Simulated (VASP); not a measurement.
In: relaxation of cell and atoms with PBEsol-based screened hybrid with 25 % exact exchange

Crystal: In.

```
In
1.0
     3.33548    0.00000    0.00000
    -1.66774    2.88861    0.00000
     0.00000    0.00000    5.50914
In
2
Direct
  0.66667 0.33333 0.75000
  0.33333 0.66667 0.25000
```

This isn't the form of In at room conditions, which is tetragonal.

- Program: VASP 6.6.1
- Task: relaxation of cell and atoms
- Functional: PBEsol-based screened hybrid with 25 % exact exchange
- Potentials or basis: VASP PAW PBE potentials, release 64 (In_d)
- Cutoff: 600 eV
- k mesh: 5 × 5 × 3
- Occupations: fermi-dirac, width 0.05 eV
- Spin: no spin polarisation
- Dipole correction: no
- Grid for exact exchange (PRECFOCK): Normal
- Share of exact exchange: 0.25
- Further INCAR settings: ALGO = Normal; EDIFF = 1e-07; IBRION = 2; EDIFFG = -0.01; NSW = 60; ISIF = 3
- Screening parameter: 0.207 1/Å

* Relaxed volume: 25.49 Å³/atom
* Relaxed cell: a = 3.288 Å, b = 3.288 Å, c = 5.447 Å, α = 90.00°, β = 90.00°, γ = 120.00°
* Space group after relaxing (to 0.1 Å): P6_3/mmc (No. 194)
* Energy gained by relaxing: 6.0 meV/atom
* Ionic steps: 5
* Pressure after relaxing: 0.0 GPa
* Band gap on the k mesh: zero (bands 13 and 14 overlap by 2.54 eV)

Step by step:
```csv
step,energy change (eV),largest force (eV/Å),pressure (GPa),volume (Å³)
1,0.0000,0.0000,-1.74,53.08
2,-0.0121,0.0000,0.05,50.89
3,-0.0121,0.0000,0.00,50.97
4,-0.0121,0.0000,-0.04,51.01
5,-0.0121,0.0000,-0.03,50.99
```

Final structure:
```xyz
2
Lattice="3.2876 0.0000 0.0000 -1.6438 2.8471 0.0000 0.0000 0.0000 5.4472" Properties=species:S:1:pos:R:3 pbc="T T T"
In    1.6438    0.9490    4.0854
In    0.0000    1.8981    1.3618
```

Levels at points of the mesh, in eV from the Fermi level:
```
           k point  band 10  band 11  band 12  band 13  band 14  band 15  band 16  band 17
(0.00, 0.00, 0.00)   -16.54   -11.25    -5.25    -4.24     9.31     9.31    11.20    11.20
```

Wall time 2.3 h on 1 thread of Oxide Virtual Turin-like Processor, with other jobs on the host, peak memory 0.27 GiB.

Caveat: the k points lie up to 0.44 Å⁻¹ apart in the final cell, too coarse for converged energies and pressures of a metal; the PAW data sets were made with another functional, which shifts forces and pressure a little; spin-orbit coupling is left out, which moves the levels of the heavy elements.
